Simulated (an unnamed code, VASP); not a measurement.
# SnSe2 in VASP and in the unnamed code

```
CELL_PARAMETERS angstrom
3.81100 0.00000 0.00000
-1.90550 3.30042 0.00000
0.00000 0.00000 6.13700
ATOMIC_POSITIONS crystal
Sn 0.00000 0.00000 0.00000
Se 0.27429 0.66667 0.25000
Se 0.66667 0.33333 0.75000
```

Alike in both runs: task single point; functional PBE; k mesh 12 × 12 × 6; occupations gaussian, width 0.05 eV; no spin polarisation.

|  | VASP | unnamed code |
| --- | --- | --- |
| version | VASP 6.6.1 | unnamed code |
| potentials or method | VASP PAW PBE potentials, release 64 (Sn_d, Se) | scalar-relativistic, plane waves, PAW |
| plane-wave cutoff (eV) | 520 | 420 |
| valence electrons in the cell | 26 | 46 |

VASP gave:

- gap on the k mesh at the Fermi level (eV): 0.51
- least direct gap on the mesh (eV): 1.02
- pressure (GPa): 6.1
- traceless stress, the component that is largest in VASP (GPa): 3.01
- rms of the force components (eV/Å): 0.610

What did the unnamed code give for the same quantities?

gap on the k mesh at the Fermi level (eV): 0.51; least direct gap on the mesh (eV): 1.03; pressure (GPa): 6.0; traceless stress, the component that is largest in VASP (GPa): 3.01; rms of the force components (eV/Å): 0.604.

Atom by atom the forces differ by 0.008 eV/Å (rms over components). With one functional, cell and mesh, what is left measures potentials, basis and numerics. VASP's potentials hold 26 valence electrons a cell and the unnamed code's 46, so a difference there can come from the potentials and not from the codes.

How long it took:

|  | VASP | unnamed code |
| --- | --- | --- |
| wall time | not given | 35 s |
| run on | 1 core | 1 thread |
| processor | Intel Xeon 6975P-C (Granite Rapids) | Intel Xeon 6975P-C (Granite Rapids) |
| launch command | `mpirun -np 1 vasp_std > vasp.out` | `dft run input.yaml --threads 1 --pin off --max-ram 2560MiB --backend cpu --events-out ev --progress --plain --runs-dir out` |

Each run was timed once on a host shared with other jobs, which can slow it. A time includes anything else that the run computed. The unnamed code was a development build.
